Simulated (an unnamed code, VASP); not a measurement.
ZnS3: VASP beside the unnamed code

The input INCAR:

```
SYSTEM = ZnS3
PREC = Accurate ; ENCUT = 600
EDIFF = 1E-6 ; ISMEAR = 0
SIGMA = 0.1 ; LREAL = .False.
LASPH = .True. ; NELM = 80
ALGO = Normal ; ISIF = 3
LWAVE = .False. ; LCHARG = .False.
GGA = PE ; IBRION = 2
NSW = 90 ; EDIFFG = -0.04
```

Contents of KPOINTS:

```
Automatic mesh
0
Gamma
  4 4 4
  0 0 0
```

Contents of POSCAR:

```
ZnS3
1.0
    0.0000000000      3.4105576700      3.4105576700
    3.4105576700      0.0000000000      3.4105576700
    3.4105576700      3.4105576700      0.0000000000
Zn S
1 3
Direct
    0.0000000000      0.0000000000      0.0000000000
    0.2500000000      0.2500000000      0.2500000000
    0.7500000000      0.7500000000      0.7500000000
    0.5000000000      0.5000000000      0.5000000000
```

Input for the unnamed code:

```yaml
crystal:
  lattice:
    - [0.0, 3.41055767, 3.41055767]
    - [3.41055767, 0.0, 3.41055767]
    - [3.41055767, 3.41055767, 0.0]
  atoms:
    - { symbol: Zn, position: [0.0, 0.0, 0.0] }
    - { symbol: S, position: [0.25, 0.25, 0.25] }
    - { symbol: S, position: [0.75, 0.75, 0.75] }
    - { symbol: S, position: [0.5, 0.5, 0.5] }
basis:
  ecutwfc: 420
kpoints:
  mp_grid: { grid: [4, 4, 4] }
hamiltonian:
  xc: pbe
scf:
  occupations: { method: gaussian, width: 0.1 }
  lower_state_search: "off"
output:
  forces: true
  stress: true
  eigenvalues: true
relax:
  adjacent_minimum: "off"
  f_tol: 0.04
  max_steps: 70
  cell: { stress_tol: 0.4 }
```

Change from the starting cell: species swapped into the V3Mo type (Fm-3m, No. 225).

Alike in both runs: task relaxation of cell and atoms; functional PBE; k mesh 4 × 4 × 4; occupations gaussian, width 0.1 eV; no spin polarisation.

|  | VASP | unnamed code |
| --- | --- | --- |
| version | VASP 6.6.1 | unnamed code |
| potentials or method | VASP PAW PBE potentials, release 64 (Zn, S), cutoff 600 eV | scalar-relativistic, plane waves, PAW |
| valence electrons in the cell | 30 | 30 |

```csv
,VASP,unnamed code,unnamed code less VASP
"gap on the k mesh at the Fermi level, each at its own relaxed structure (eV)",none,none,-
relaxed volume (Å³/atom),15.96,15.92,-0.041
relaxed cell length with the largest relative difference (Å),4.486,4.483,-0.0039
```

A gap of «none» marks a metal or a gap that the smearing closes.

The k mesh is coarse, so the values compare programs but aren't converged. Noted on VASP's run: the volume moved by over 15 %.

Run times:

|  | VASP | unnamed code |
| --- | --- | --- |
| wall time | not given | 4.9 s |
| run on | 1 core | 1 thread |
| processor | AMD EPYC 9R45 (Zen 5) | Intel Xeon 6975P-C (Granite Rapids) |
| launch command | `mpirun -np 1 vasp_std > vasp.out` | `dft run input.yaml --threads 1 --pin off --max-ram 2048MiB --backend cpu --events-out ev --progress --plain --runs-dir out` |

Each time is that of a single run on a shared host, so it is rough. The unnamed code's time covers its whole relaxation, of 6 steps. The unnamed code was a development build. These times show the scale of the cost.
